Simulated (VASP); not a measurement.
# GaC18 in VASP: single point with LDA

Aim: the single point of GaC18 with LDA.

All numbers are computed with VASP 6.6.1; they aren't measurements. Logs are shortened: lines on timing, memory, paths and dates and some standing lists are left out, and cuts for length are marked.

## (1) The cell of the first run

The cell holds a slab with vacuum, 19 atoms: a = 7.398 Å, b = 7.398 Å, c = 12.000 Å, α = 90.00°, β = 90.00°, γ = 120.00°.

## (2) Single point, LDA, collinear spin, zero start

INCAR reads:

```
PREC     = Accurate       # precision mode
ENCUT    = 520            # plane-wave cutoff, eV
EDIFF    = 1E-6           # SCF threshold, eV
ISMEAR   = 0              # smearing method
SIGMA    = 0.02           # smearing width, eV
LREAL    = Auto         
LASPH    = True           # aspherical terms in the spheres
NELM     = 150            # most SCF steps
ALGO     = Normal         # electronic algorithm
ISIF     = 2              # what is computed and relaxed
LWAVE    = False          # write WAVECAR
LCHARG   = False          # write CHGCAR
ISPIN    = 2              # spin polarisation
MAGMOM   = 0 0 0 0 0 0 0 0 0 0 0 0 0 0 0 0 0 0 0 # initial moments
LORBIT   = 11             # projections on sites
GGA      = CA             # functional
NBANDS   = 62             # bands
```

KPOINTS reads:

```
regular mesh
0
Gamma
  2 2 1
```

POSCAR reads:

```
GaC18
1.0
    7.3980000000      0.0000000000      0.0000000000
   -3.6990000000      6.4068560000      0.0000000000
    0.0000000000      0.0000000000     12.0000000000
C Ga
18 1
Direct
   -0.0059289972     -0.0043529931      0.0802992500
    0.2165516084      0.1074027573      0.0819785000
   -0.0063319882      0.3305331039      0.0813659167
    0.2154871054      0.4403983795      0.0825153333
   -0.0067921696      0.6619977100      0.0834268333
    0.2151602422      0.7733315686      0.0831130000
    0.3264299858     -0.0043857705      0.0830880000
    0.5480408801      0.1071558343      0.0831037500
    0.3265540558      0.3291951622      0.0824753333
    0.5483699962      0.4397559427      0.0834388333
    0.3259145232      0.6622077974      0.0836402500
    0.5476859673      0.7726733674      0.0840369167
    0.6585378933     -0.0044870682      0.0825827500
    0.8820925123      0.1079195474      0.0789235000
    0.6594803843      0.3290326800      0.0827957500
    0.8817085217      0.4403278301      0.0828055833
    0.6590381478      0.6614623460      0.0840025000
    0.8816481470      0.7723549585      0.0832660000
    0.8699309254      1.0064874253      0.2606414167
```

Potentials or basis: VASP PAW LDA potentials, release 64 (C, Ga_d).

Started as:

```
cat potpaw_LDA.64/C/POTCAR potpaw_LDA.64/Ga_d/POTCAR > POTCAR
mpirun -np 1 vasp_std > vasp.out
```

OUTCAR:

```text
PREC = Accurate
   ENCUT = 520
   EDIFF = 1E-6
   ISMEAR = 0
   LREAL = Auto
   LASPH = True
   NELM = 150
   ISIF = 2
   ISPIN = 2
   LORBIT = 11
   GGA = CA

 ion  position               nearest neighbor table
   1  0.994  0.996  0.080-   2 1.43  18 1.43  14 1.44  19 2.37
   2  0.217  0.107  0.082-   7 1.42   9 1.42   1 1.43
   3  0.994  0.331  0.081-  16 1.42   4 1.42  14 1.43
   4  0.215  0.440  0.083-  11 1.42   3 1.42   9 1.42
   5  0.993  0.662  0.083-  16 1.42  18 1.42   6 1.42
   6  0.215  0.773  0.083-  11 1.42   5 1.42   7 1.42
   7  0.326  0.996  0.083-   8 1.42   2 1.42   6 1.42
   8  0.548  0.107  0.083-   7 1.42  15 1.42  13 1.42
   9  0.327  0.329  0.082-   2 1.42  10 1.42   4 1.42
  10  0.548  0.440  0.083-  17 1.42   9 1.42  15 1.42
  11  0.326  0.662  0.084-  12 1.42   4 1.42   6 1.42
  12  0.548  0.773  0.084-  11 1.42  17 1.43  13 1.43
  13  0.659  0.996  0.083-   8 1.42  12 1.43  14 1.43
  14  0.882  0.108  0.079-   3 1.43  13 1.43   1 1.44  19 2.29
  15  0.659  0.329  0.083-  10 1.42   8 1.42  16 1.42
  16  0.882  0.440  0.083-   5 1.42   3 1.42  15 1.42
  17  0.659  0.661  0.084-  10 1.42  12 1.43  18 1.43
  18  0.882  0.772  0.083-   5 1.42  17 1.43   1 1.43
  19  0.870  0.006  0.261-  14 2.29   1 2.37

  LATTYP: Found a hexagonal cell.
 ALAT       =     7.3980000000
 C/A-ratio  =     1.6220600162

  Lattice vectors:

 A1 = (   7.3980000000,   0.0000000000,   0.0000000000)
 A2 = (  -3.6990000000,   6.4068560000,   0.0000000000)
 A3 = (   0.0000000000,   0.0000000000,  12.0000000000)

Analysis of symmetry for initial positions (statically):
=====================================================================
 Subroutine PRICEL returns:
 Original cell was already a primitive cell.

 Routine SETGRP: Setting up the symmetry group for a
 hexagonal supercell.

 Subroutine GETGRP returns: Found  1 space group operations
 (whereof  1 operations were pure point group operations)
 out of a pool of 24 trial point group operations.

The static configuration has the point symmetry C_1 .

Analysis of symmetry for dynamics (positions and initial velocities):
=====================================================================
 Subroutine PRICEL returns:
 Original cell was already a primitive cell.

 Routine SETGRP: Setting up the symmetry group for a
 hexagonal supercell.

 Subroutine GETGRP returns: Found  1 space group operations
 (whereof  1 operations were pure point group operations)
 out of a pool of 24 trial point group operations.

The dynamic configuration has the point symmetry C_1 .

Analysis of structural, dynamic, and magnetic symmetry:
=====================================================================
 Subroutine PRICEL returns:
 Original cell was already a primitive cell.

 Routine SETGRP: Setting up the symmetry group for a
 hexagonal supercell.

 Subroutine GETGRP returns: Found  1 space group operations
 (whereof  1 operations were pure point group operations)
 out of a pool of 24 trial point group operations.

The overall configuration has the point symmetry C_1 .

 Subroutine INISYM returns: Found  1 space group operations
 (whereof  1 operations are pure point group operations),
 and found     1 'primitive' translations

----------------------------------------------------------------------------------------

                                     Primitive cell

  volume of cell :     568.7750

  direct lattice vectors                    reciprocal lattice vectors
     7.398000000  0.000000000  0.000000000     0.135171668  0.078041398  0.000000000
    -3.699000000  6.406856000  0.000000000     0.000000000  0.156082796  0.000000000
     0.000000000  0.000000000 12.000000000     0.000000000  0.000000000  0.083333333

  length of vectors
     7.398000000  7.398000054 12.000000000     0.156082797  0.156082796  0.083333333

[... 74 lines left out ...]
  0.500000  0.500000  0.000000      1.000000
   k-points           NKPTS =      4   k-points in BZ     NKDIM =      4   number of bands    NBANDS=     62
   number of dos      NEDOS =    301   number of ions     NIONS =     19
   total plane-waves  NPLWV = 282240
   dimension x,y,z NGX =    56 NGY =   56 NGZ =   90
   dimension x,y,z NGXF=   112 NGYF=  112 NGZF=  180
   ions per type =              18   1
   NGX,Y,Z   is equivalent  to a cutoff of  12.58, 12.58, 12.47 a.u.
   NGXF,Y,Z  is equivalent  to a cutoff of  25.17, 25.17, 24.94 a.u.
 SYSTEM =  unknown system
   PREC   = accura    normal or accurate (medium, high low for compatibility)
   ISTART =      0    job   : 0-new  1-cont  2-samecut
   ICHARG =      2    charge: 1-file 2-atom 10-const
   ISPIN  =      2    spin polarized calculation?
   LNONCOLLINEAR =      F non collinear calculations
   LSORBIT =      F    spin-orbit coupling
   LASPH  =      T    aspherical Exc in radial PAW
   ENCUT  =  520.0 eV  38.22 Ry    6.18 a.u.  13.76 13.76 22.31*2*pi/ulx,y,z
   NELM   =    150;   NELMIN=  2; NELMDL= -5     # of ELM steps
   EDIFF  = 0.1E-05   stopping-criterion for ELM
   LREAL  =      T    real-space projection
   EDIFFG = 0.1E-04   stopping-criterion for IOM
   NSW    =      0    number of steps for IOM
   IBRION =     -1    ionic relax: 0-MD 1-quasi-New 2-CG
   NFREE  =      0    steps in history (QN), initial steepest desc. (CG)
   ISIF   =      2    stress and relaxation
   ISYM   =      2    0-nonsym 1-usesym 2-fastsym
   POTIM  = 0.5000    time-step for ionic-motion
   TEBEG  =    0.0;   TEEND  =   0.0 temperature during run
   PSTRESS=    0.0 pullay stress
   NELECT =      85.0000    total number of electrons
   NUPDOWN=      -1.0000    fix difference up-down
   EMIN   =  10.00;   EMAX   =-10.00  energy-range for DOS
   EFERMI =   0.00;   METHOD = LEGACY
   ISMEAR =     0;   SIGMA  =   0.02  broadening in eV -4-tet -1-fermi 0-gaus
   EFERMI_NEDOS =   21; number of points for ismear=-14 and -15
   IALGO  =     38    algorithm
   IMIX   =      4    mixing-type and parameters
     AMIX     =   0.40;   BMIX     =  1.00
     AMIX_MAG =   1.60;   BMIX_MAG =  1.00
  volume/ion in A,a.u.               =      29.94       202.01
  Fermi-wavevector in a.u.,A,eV,Ry     =   0.868762  1.641723 10.268969  0.754748
  Thomas-Fermi vector in A             =   1.987487
   LORBIT       =     11    0 simple, 1 ext, 2 COOP (PROOUT), +10 PAW based schemes
   GGA     = CA    functional components
   LHFCALC =     F    Hartree Fock is set to
   AEXX    =    0.0000 exact exchange contribution
   IVDW    =     0    specifies the selected vdW correction
   LEPSILON=     F    determine dielectric tensor
   LRPA    =     F    only Hartree local field effects (RPA)
 spin polarized calculation
 Gauss-broadening in eV      SIGMA  =   0.02
  energy-cutoff  :      520.00
  volume of cell :      568.78
 maximum number of plane-waves:     15363
 NGX is ok and might be reduce to    56

 number of electron      85.0000002 magnetization       0.0000000

 number of electron      85.0000002 magnetization      -0.0000000

 Free energy of the ion-electron system (eV)
  ---------------------------------------------------
  ext. energy  EPLUGINS =         0.00000000
  ---------------------------------------------------
  free energy    TOTEN  =      -183.28964935 eV

  energy without entropy =     -183.28964935  energy(sigma->0) =     -183.28964935

 E-fermi :  -1.2314     XC(G=0):  -4.2222

 val. band max:       -1.3458767813   @ k =   0.0000   0.0000   0.0000
 cond. band min:      -0.3704642829   @ k =   0.0000   0.5000   0.0000
 fundamental gap:      0.9754124984
 Fermi energy:        -1.2314326727

 spin component 1

 k-point     1 :       0.0000    0.0000    0.0000
  band No.  band energies     occupation
      1     -20.6785      1.00000
      2     -18.4159      1.00000
      3     -18.1516      1.00000
      4     -18.1053      1.00000
      5     -17.9741      1.00000
      6     -17.9523      1.00000
[... 217 lines left out ...]
     53       3.8266      0.00000
     54       3.9217      0.00000
 Fermi energy:        -1.2314326727

 spin component 2

 k-point     1 :       0.0000    0.0000    0.0000
  band No.  band energies     occupation
      1     -20.6785      1.00000
      2     -18.4159      1.00000
      3     -18.1516      1.00000
      4     -18.1053      1.00000
      5     -17.9741      1.00000
      6     -17.9523      1.00000
[... 217 lines left out ...]
     53       3.8266      0.00000
     54       3.9217      0.00000
 [bands above 54 left out]

------------------------ aborting loop because EDIFF is reached ----------------------------------------

  FORCE on cell =-STRESS in cart. coord.  units (eV):
  Direction    XX          YY          ZZ          XY          YZ          ZX
  --------------------------------------------------------------------------------------
  -------------------------------------------------------------------------------------
  Total       -5.5988388     -5.4595344     -0.1049258      0.0511953     -0.4385359     -0.1533444
  in kB      -15.7713188    -15.3789133     -0.2955646      0.1442115     -1.2353079     -0.4319545
  external PRESSURE =     -10.4819322 kB  Pullay stress =       0.0000000 kB

 VOLUME and BASIS-vectors are now :
 -----------------------------------------------------------------------------
  energy-cutoff  :      520.00
  volume of cell :      568.78
      direct lattice vectors                 reciprocal lattice vectors
     7.398000000  0.000000000  0.000000000     0.135171668  0.078041398  0.000000000
    -3.699000000  6.406856000  0.000000000     0.000000000  0.156082796  0.000000000
     0.000000000  0.000000000 12.000000000     0.000000000  0.000000000  0.083333333

 POSITION                                       TOTAL-FORCE (eV/Angst)
 -----------------------------------------------------------------------------------
      3.67124      6.37897      0.96359        -0.009210      0.021622     -0.005110
      1.20477      0.68811      0.98374         0.037303      0.033505     -0.006698
      6.12851      2.11768      0.97639         0.006432      0.048175     -0.002940
     -0.03486      2.82157      0.99018         0.005025     -0.016804     -0.004303
      4.89902      4.24132      1.00112         0.027212      0.005289     -0.001915
     -1.26880      4.95462      0.99736        -0.005109      0.007966     -0.000376
[... 11 lines left out ...]
      3.66549      4.94837      0.99919        -0.015764     -0.007757      0.008784
      6.41175      0.04156      3.12770        -0.073913     -0.200927      0.016523
 -----------------------------------------------------------------------------------
    total drift:                               -0.013338     -0.007875      0.006649

  FREE ENERGIE OF THE ION-ELECTRON SYSTEM (eV)
  ---------------------------------------------------
  free  energy   TOTEN  =      -183.2896493478 eV

  energy  without entropy=     -183.2896493478  energy(sigma->0) =     -183.28964935

 total charge

# of ion       s       p       d       tot
------------------------------------------
    1        0.851   1.794   0.000   2.645
    2        0.851   1.801   0.000   2.652
    3        0.851   1.800   0.000   2.651
    4        0.852   1.799   0.000   2.651
    5        0.851   1.803   0.000   2.654
    6        0.852   1.794   0.000   2.647
[... 11 lines left out ...]
   18        0.851   1.792   0.000   2.643
   19        1.223   0.272   9.953  11.448
--------------------------------------------------
tot         16.550  32.638   9.953  59.140

 magnetization (x)

# of ion       s       p       d       tot
------------------------------------------
    1       -0.000   0.000   0.000  -0.000
    2        0.000   0.000   0.000   0.000
    3        0.000  -0.000   0.000  -0.000
    4        0.000  -0.000   0.000   0.000
    5        0.000   0.000   0.000   0.000
    6       -0.000  -0.000   0.000  -0.000
[... 11 lines left out ...]
   18       -0.000  -0.000   0.000  -0.000
   19        0.000  -0.000  -0.000   0.000
--------------------------------------------------
tot         -0.000   0.000  -0.000   0.000
```

Wall time 7.7 min (1 thread of Intel Xeon 6975P-C (Granite Rapids), shared host); peak memory 0.58 GiB.

Results:

| Quantity | Value |
| --- | --- |
| Free energy | -183.2896 eV |
| Largest force | 0.215 eV/Å |
| Net moment | 0.00 μB per cell |
| Valence electrons inside the program's atomic spheres | C 2.65, 2.64 (each value once); Ga 11.45 |

Forces on the atoms (eV/Å):
```
C   -0.009  0.022 -0.005
C    0.037  0.034 -0.007
C    0.006  0.048 -0.003
C    0.005 -0.017 -0.004
C    0.027  0.005 -0.002
C   -0.005  0.008  0.000
C    0.002  0.000  0.004
C    0.001  0.028 -0.001
C   -0.015  0.002 -0.004
C    0.011  0.012  0.001
C   -0.006  0.011 -0.001
C    0.020  0.009  0.005
C   -0.006 -0.005  0.005
C    0.008  0.021 -0.014
C    0.021  0.011 -0.004
C    0.001  0.000  0.004
C   -0.010  0.019  0.002
C   -0.016 -0.008  0.009
Ga  -0.074 -0.201  0.017
```

Levels at points of the mesh, in eV from the Fermi level:
Spin up:
| k point | band 40 | band 41 | band 42 | band 43 | band 44 | band 45 |
| --- | --- | --- | --- | --- | --- | --- |
| (0.00, 0.00, 0.00) | -3.08 | -0.41 | -0.37 | -0.14 | -0.11 | 1.66 |
| (0.50, 0.00, 0.00) | -2.79 | -2.69 | -2.45 | 0.92 | 1.34 | 1.86 |
| (0.00, 0.50, 0.00) | -2.76 | -2.70 | -2.45 | 0.86 | 1.40 | 1.94 |
| (0.50, 0.50, 0.00) | -2.83 | -2.68 | -2.45 | 1.18 | 1.26 | 1.48 |
Spin down:
```
           k point  band 38  band 39  band 40  band 41  band 42  band 43  band 44  band 45  band 46  band 47
(0.00, 0.00, 0.00)    -3.50    -3.08    -3.08    -0.41    -0.37    -0.14    -0.11     1.66     2.00     2.96
(0.50, 0.00, 0.00)    -3.09    -2.93    -2.79    -2.69    -2.45     0.92     1.34     1.86     2.09     2.39
(0.00, 0.50, 0.00)    -3.06    -2.96    -2.76    -2.70    -2.45     0.86     1.40     1.94     2.01     2.40
(0.50, 0.50, 0.00)    -3.15    -2.87    -2.83    -2.68    -2.45     1.18     1.26     1.48     2.27     2.37
```

Caveat: the k points lie up to 0.49 Å⁻¹ apart; there is no dipole correction, which matters where the two faces differ; no moment was typed at the start, so none could form.
